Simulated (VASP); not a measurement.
# MoH2 (P6/mmm) in VASP: single point with PBE

Aim: the single point of MoH2 with PBE.

All numbers are computed with VASP 6.6.1; they aren't measurements. Logs are shortened: lines on timing, memory, paths and dates and some standing lists are left out, and cuts for length are marked.

### Step 1. The cell of the first run

It takes space group P6/mmm (No. 191, hexagonal). Conventional cell: a = 2.830 Å, b = 2.830 Å, c = 2.984 Å, α = 90.00°, β = 90.00°, γ = 120.00°. Within 2.3 Å of H (site symmetry -6m2) lie 3 H at 1.63 Å and 6 Mo at 2.21 Å. Within 3.0 Å of Mo (site symmetry 6/mmm) lie 12 H at 2.21 Å and 8 Mo at 2.83 to 2.98 Å.

The cell was generated, and may not be a known phase.

### Step 2. Single point, PBE, collinear spin

The input, INCAR:

```
ALGO = Normal ; EDIFF = 1E-6
ENCUT = 500 ; GGA = PE
GGA_COMPAT = F ; ISIF = 2
ISMEAR = 0 ; ISPIN = 2
LASPH = T ; LCHARG = F
LMAXMIX = 4 ; LORBIT = 11
LREAL = F ; LWAVE = F
MAGMOM = 0 0 1 ; NBANDS = 19
NELM = 200 ; PREC = Accurate
SIGMA = 0.1
```

The input, KPOINTS:

```
k-points
0
Gamma
  6 6 6
```

The input, POSCAR:

```
MoH2
1.0
    2.8303384720      0.0000000000      0.0000000000
   -1.4151692360      2.4511450181      0.0000000000
    0.0000000000      0.0000000000      2.9840274928
H Mo
2 1
Direct
    0.3333333333      0.6666666667      0.5000000000
    0.6666666667      0.3333333333      0.5000000000
    0.0000000000      0.0000000000      0.0000000000
```

Potentials or basis: VASP PAW PBE potentials, release 64 (H, Mo_sv).

Launch:

```bash
cat potpaw_PBE.64/H/POTCAR potpaw_PBE.64/Mo_sv/POTCAR > POTCAR
mpirun -np 1 vasp_std > vasp.out
```

OUTCAR:

```text
EDIFF = 1E-6
   ENCUT = 500
   GGA = PE
   ISIF = 2
   ISMEAR = 0
   ISPIN = 2
   LASPH = T
   LORBIT = 11
   LREAL = F
   NELM = 200
   PREC = Accurate

 ion  position               nearest neighbor table
   1  0.333  0.667  0.500-
   2  0.667  0.333  0.500-
   3  0.000  0.000  0.000-

  LATTYP: Found a hexagonal cell.
 ALAT       =     2.8303384720
 C/A-ratio  =     1.0543005801

  Lattice vectors:

 A1 = (   2.8303384720,   0.0000000000,   0.0000000000)
 A2 = (  -1.4151692360,   2.4511450181,   0.0000000000)
 A3 = (   0.0000000000,   0.0000000000,   2.9840274928)

Analysis of symmetry for initial positions (statically):
=====================================================================
 Subroutine PRICEL returns:
 Original cell was already a primitive cell.

 Routine SETGRP: Setting up the symmetry group for a
 hexagonal supercell.

 Subroutine GETGRP returns: Found 24 space group operations
 (whereof 24 operations were pure point group operations)
 out of a pool of 24 trial point group operations.

The static configuration has the point symmetry D_6h.

Analysis of symmetry for dynamics (positions and initial velocities):
=====================================================================
 Subroutine PRICEL returns:
 Original cell was already a primitive cell.

 Routine SETGRP: Setting up the symmetry group for a
 hexagonal supercell.

 Subroutine GETGRP returns: Found 24 space group operations
 (whereof 24 operations were pure point group operations)
 out of a pool of 24 trial point group operations.

The dynamic configuration has the point symmetry D_6h.

Analysis of structural, dynamic, and magnetic symmetry:
=====================================================================
 Subroutine PRICEL returns:
 Original cell was already a primitive cell.

 Routine SETGRP: Setting up the symmetry group for a
 hexagonal supercell.

 Subroutine GETGRP returns: Found 24 space group operations
 (whereof 24 operations were pure point group operations)
 out of a pool of 24 trial point group operations.

The overall configuration has the point symmetry D_6h.

 Subroutine INISYM returns: Found 24 space group operations
 (whereof 24 operations are pure point group operations),
 and found     1 'primitive' translations

----------------------------------------------------------------------------------------

                                     Primitive cell

  volume of cell :      20.7019

  direct lattice vectors                    reciprocal lattice vectors
     2.830338472  0.000000000  0.000000000     0.353314634  0.203986299  0.000000000
    -1.415169236  2.451145018  0.000000000     0.000000000  0.407972598  0.000000000
     0.000000000  0.000000000  2.984027493     0.000000000  0.000000000  0.335117556

  length of vectors
     2.830338472  2.830338472  2.984027493     0.407972598  0.407972598  0.335117556

  position of ions in fractional coordinates (direct lattice)
     0.333333333  0.666666667  0.500000000
     0.666666667  0.333333333  0.500000000
     0.000000000  0.000000000  0.000000000

  ion indices of the primitive-cell ions
   primitive index   ion index
                 1           1
                 2           2
                 3           3

----------------------------------------------------------------------------------------

 KPOINTS: k-points

Automatic generation of k-mesh.
 Grid dimensions read from file:
 generate k-points for:    6    6    6

 Generating k-lattice:

  Cartesian coordinates                     Fractional coordinates (reciprocal lattice)
     0.058885772  0.033997716  0.000000000     0.166666667  0.000000000  0.000000000
     0.000000000  0.067995433  0.000000000     0.000000000  0.166666667  0.000000000
     0.000000000  0.000000000  0.055852926     0.000000000  0.000000000  0.166666667

  Length of vectors
     0.067995433  0.067995433  0.055852926

  Shift w.r.t. Gamma in fractional coordinates (k-lattice)
     0.000000000  0.000000000  0.000000000

 Subroutine IBZKPT returns following result:
 ===========================================

 Found     28 irreducible k-points:

 Following reciprocal coordinates:
            Coordinates               Weight
  0.000000  0.000000  0.000000      1.000000
  0.166667  0.000000  0.000000      6.000000
  0.333333  0.000000  0.000000      6.000000
  0.500000 -0.000000  0.000000      3.000000
  0.166667  0.166667  0.000000      6.000000
  0.333333  0.166667  0.000000     12.000000
[... 16 lines left out ...]
  0.166667  0.000000  0.500000      6.000000
  0.333333  0.000000  0.500000      6.000000
 [... further k-points ...]
   k-points           NKPTS =     28   k-points in BZ     NKDIM =     28   number of bands    NBANDS=     19
   number of dos      NEDOS =    301   number of ions     NIONS =      3
   total plane-waves  NPLWV =  13824
   dimension x,y,z NGX =    24 NGY =   24 NGZ =   24
   dimension x,y,z NGXF=    48 NGYF=   48 NGZF=   48
   ions per type =               2   1
   NGX,Y,Z   is equivalent  to a cutoff of  14.10, 14.10, 13.37 a.u.
   NGXF,Y,Z  is equivalent  to a cutoff of  28.19, 28.19, 26.74 a.u.
 SYSTEM =  unknown system
   PREC   = accura    normal or accurate (medium, high low for compatibility)
   ISTART =      0    job   : 0-new  1-cont  2-samecut
   ICHARG =      2    charge: 1-file 2-atom 10-const
   ISPIN  =      2    spin polarized calculation?
   LNONCOLLINEAR =      F non collinear calculations
   LSORBIT =      F    spin-orbit coupling
   LASPH  =      T    aspherical Exc in radial PAW
   ENCUT  =  500.0 eV  36.75 Ry    6.06 a.u.   5.16  5.16  5.44*2*pi/ulx,y,z
   NELM   =    200;   NELMIN=  2; NELMDL= -5     # of ELM steps
   EDIFF  = 0.1E-05   stopping-criterion for ELM
   LREAL  =      F    real-space projection
   EDIFFG = 0.1E-04   stopping-criterion for IOM
   NSW    =      0    number of steps for IOM
   IBRION =     -1    ionic relax: 0-MD 1-quasi-New 2-CG
   NFREE  =      0    steps in history (QN), initial steepest desc. (CG)
   ISIF   =      2    stress and relaxation
   ISYM   =      2    0-nonsym 1-usesym 2-fastsym
   POTIM  = 0.5000    time-step for ionic-motion
   TEBEG  =    0.0;   TEEND  =   0.0 temperature during run
   PSTRESS=    0.0 pullay stress
   NELECT =      16.0000    total number of electrons
   NUPDOWN=      -1.0000    fix difference up-down
   EMIN   =  10.00;   EMAX   =-10.00  energy-range for DOS
   EFERMI =   0.00;   METHOD = LEGACY
   ISMEAR =     0;   SIGMA  =   0.10  broadening in eV -4-tet -1-fermi 0-gaus
   EFERMI_NEDOS =   21; number of points for ismear=-14 and -15
   IALGO  =     38    algorithm
   IMIX   =      4    mixing-type and parameters
     AMIX     =   0.40;   BMIX     =  1.00
     AMIX_MAG =   1.60;   BMIX_MAG =  1.00
  volume/ion in A,a.u.               =       6.90        46.57
  Fermi-wavevector in a.u.,A,eV,Ry     =   1.502374  2.839075 30.710090  2.257128
  Thomas-Fermi vector in A             =   2.613623
   LORBIT       =     11    0 simple, 1 ext, 2 COOP (PROOUT), +10 PAW based schemes
   GGA     = PE    functional components
   LHFCALC =     F    Hartree Fock is set to
   AEXX    =    0.0000 exact exchange contribution
   IVDW    =     0    specifies the selected vdW correction
   LEPSILON=     F    determine dielectric tensor
   LRPA    =     F    only Hartree local field effects (RPA)
 spin polarized calculation
 Gauss-broadening in eV      SIGMA  =   0.10
  energy-cutoff  :      500.00
  volume of cell :       20.70
 maximum number of plane-waves:       551
 NGX is ok and might be reduce to    24

 number of electron      16.0000004 magnetization       0.0020433

 Free energy of the ion-electron system (eV)
  ---------------------------------------------------
  ext. energy  EPLUGINS =         0.00000000
  ---------------------------------------------------
  free energy    TOTEN  =       -15.74999531 eV

  energy without entropy =      -15.73586579  energy(sigma->0) =      -15.74293055

 E-fermi :  10.7606     XC(G=0): -12.9284

 val. band max:       10.6723038466   @ k =   0.3333   0.1667   0.3333
 cond. band min:      10.7611671162   @ k =   0.1667   0.0000   0.3333
 fundamental gap:      0.0888632696
 Fermi energy:        10.7605851837

 spin component 1

 k-point     1 :       0.0000    0.0000    0.0000
  band No.  band energies     occupation
      1     -50.3129      1.00000
      2     -24.2703      1.00000
      3     -23.8432      1.00000
      4     -23.8432      1.00000
      5      -1.3991      1.00000
      6       6.7567      1.00000
[... 11 lines left out ...]
     18      30.5288      0.00000
     19      35.2816      0.00000

 k-point     2 :       0.1667    0.0000    0.0000
  band No.  band energies     occupation
      1     -50.2747      1.00000
      2     -24.2351      1.00000
      3     -24.1168      1.00000
      4     -23.9042      1.00000
      5      -0.6271      1.00000
      6       7.2752      1.00000
[... 11 lines left out ...]
     18      33.4348      0.00000
     19      35.2675      0.00000

 k-point     3 :       0.3333    0.0000    0.0000
  band No.  band energies     occupation
      1     -50.1975      1.00000
      2     -24.6396      1.00000
      3     -24.1642      1.00000
      4     -24.0242      1.00000
      5       1.3724      1.00000
      6       5.8036      1.00000
[... 434 lines left out ...]
      1     -50.2305      1.00000
      2     -24.7347      1.00000
      3     -24.0665      1.00000
      4     -23.8664      1.00000
      5       1.3905      1.00000
      6       6.7434      1.00000
[... 11 lines left out ...]
     18      35.4113      0.00000
     19      35.8131      0.00000

 k-point    24 :       0.3333    0.0000    0.5000
  band No.  band energies     occupation
      1     -50.1555      1.00000
      2     -24.6225      1.00000
      3     -24.5649      1.00000
      4     -23.9832      1.00000
      5       1.5228      1.00000
      6       7.1146      1.00000
[... 11 lines left out ...]
     18      33.7490      0.00000
     19      38.3312      0.00000

 [... further k-points ...]

 spin component 2

 k-point     1 :       0.0000    0.0000    0.0000
  band No.  band energies     occupation
      1     -50.3118      1.00000
      2     -24.2692      1.00000
      3     -23.8419      1.00000
      4     -23.8419      1.00000
      5      -1.3987      1.00000
      6       6.7578      1.00000
[... 11 lines left out ...]
     18      30.5297      0.00000
     19      35.2829      0.00000

 k-point     2 :       0.1667    0.0000    0.0000
  band No.  band energies     occupation
      1     -50.2735      1.00000
      2     -24.2341      1.00000
      3     -24.1155      1.00000
      4     -23.9029      1.00000
      5      -0.6267      1.00000
      6       7.2763      1.00000
[... 11 lines left out ...]
     18      33.4354      0.00000
     19      35.2681      0.00000

 k-point     3 :       0.3333    0.0000    0.0000
  band No.  band energies     occupation
      1     -50.1964      1.00000
      2     -24.6383      1.00000
      3     -24.1632      1.00000
      4     -24.0230      1.00000
      5       1.3728      1.00000
      6       5.8044      1.00000
[... 434 lines left out ...]
      1     -50.2294      1.00000
      2     -24.7336      1.00000
      3     -24.0652      1.00000
      4     -23.8652      1.00000
      5       1.3907      1.00000
      6       6.7447      1.00000
[... 11 lines left out ...]
     18      35.4126      0.00000
     19      35.8144      0.00000

 k-point    24 :       0.3333    0.0000    0.5000
  band No.  band energies     occupation
      1     -50.1544      1.00000
      2     -24.6214      1.00000
      3     -24.5636      1.00000
      4     -23.9819      1.00000
      5       1.5232      1.00000
      6       7.1160      1.00000
[... 11 lines left out ...]
     18      33.7503      0.00000
     19      38.3321      0.00000

 [... further k-points ...]

------------------------ aborting loop because EDIFF is reached ----------------------------------------

  FORCE on cell =-STRESS in cart. coord.  units (eV):
  Direction    XX          YY          ZZ          XY          YZ          ZX
  --------------------------------------------------------------------------------------
  -------------------------------------------------------------------------------------
  Total       -0.0123825     -0.0123825     -0.0077873      0.0000000     -0.0000000     -0.0000000
  in kB       -0.9583181     -0.9583181     -0.6026816      0.0000000     -0.0000000     -0.0000000
  external PRESSURE =      -0.8397726 kB  Pullay stress =       0.0000000 kB

 VOLUME and BASIS-vectors are now :
 -----------------------------------------------------------------------------
  energy-cutoff  :      500.00
  volume of cell :       20.70
      direct lattice vectors                 reciprocal lattice vectors
     2.830338472  0.000000000  0.000000000     0.353314634  0.203986299  0.000000000
    -1.415169236  2.451145018  0.000000000     0.000000000  0.407972598  0.000000000
     0.000000000  0.000000000  2.984027493     0.000000000  0.000000000  0.335117556

 POSITION                                       TOTAL-FORCE (eV/Angst)
 -----------------------------------------------------------------------------------
     -0.00000      1.63410      1.49201         0.000000      0.000000      0.000000
      1.41517      0.81705      1.49201        -0.000000     -0.000000      0.000000
      0.00000      0.00000      0.00000        -0.000000      0.000000      0.000000
 -----------------------------------------------------------------------------------
    total drift:                               -0.000000      0.000000      0.000000

  FREE ENERGIE OF THE ION-ELECTRON SYSTEM (eV)
  ---------------------------------------------------
  free  energy   TOTEN  =       -15.7499953071 eV

  energy  without entropy=      -15.7358657870  energy(sigma->0) =      -15.74293055

 total charge

# of ion       s       p       d       tot
------------------------------------------
    1        0.457   0.031   0.000   0.488
    2        0.457   0.031   0.000   0.488
    3        2.281   6.149   4.062  12.492
--------------------------------------------------
tot          3.195   6.212   4.062  13.469

 magnetization (x)

# of ion       s       p       d       tot
------------------------------------------
    1       -0.000   0.000   0.000  -0.000
    2       -0.000   0.000   0.000  -0.000
    3        0.000   0.000   0.001   0.002
--------------------------------------------------
tot         -0.000   0.000   0.001   0.002
```

It took 54 s on 1 thread of Intel Xeon 8259CL, shared host; peak memory 0.15 GiB.

What came out:

| Property | Result |
| --- | --- |
| Free energy | -15.7500 eV |
| Pressure | -0.1 GPa |
| Band gap on the k mesh | zero (filled and empty bands overlap) |
| Net moment | 0.00 μB per cell |
| Valence electrons inside the program's atomic spheres | H 0.49; Mo 12.49 |

Caveat: the k points lie up to 0.43 Å⁻¹ apart, too coarse for converged energies and pressures of a metal.

The gap in the log of VASP goes by the Fermi energy; the results here count the filled bands.